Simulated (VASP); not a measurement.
Ti:

```
Ti
1.0
     0.00000    2.03000    2.03000
     2.03000    0.00000    2.03000
     2.03000    2.03000    0.00000
Ti
1
Direct
  0.00000 0.00000 0.00000
```

This isn't the form of Ti at room conditions, which is hcp.

```yaml
Program: VASP 6.6.1
Task: relaxation of cell and atoms
Functional: r2SCAN
Dispersion: D4
Potentials_or_basis: VASP PAW PBE potentials, release 64 (Ti_sv)
Cutoff: 550 eV
k_mesh: 15 × 15 × 15
Occupations: fermi-dirac, width 0.05 eV
Spin: no spin polarisation
```

At the start: pressure 4.3 GPa; volume 16.73 Å³/atom.

Question: Where does the relaxation end?

Answer: Over 3 steps the energy falls by 7.8 meV/atom and the volume is 17.33 Å³/atom (+3.6 %); space group Fm-3m (No. 225, to 0.1 Å) before and after.

The path:
```
step  energy change (eV)  largest force (eV/Å)  pressure (GPa)  volume (Å³)
   1              0.0000                0.0000            4.25        16.73
   2             -0.0029                0.0000           -3.05        17.83
   3             -0.0078                0.0000           -0.01        17.33
```

Final structure:
```xyz
1
Lattice="0.0000 2.0541 2.0541 2.0541 0.0000 2.0541 2.0541 2.0541 0.0000" Properties=species:S:1:pos:R:3 pbc="T T T"
Ti    0.0000    0.0000    0.0000
```

Caveat: the PAW data sets were made with another functional, which shifts forces and pressure a little.

The r2SCAN+D4 cell relaxation behind this needed 7.1 min of wall time on one MPI rank of Intel Xeon 8259CL. The command was `mpirun -np 1 vasp_std > vasp.out`. The host was shared with other jobs.
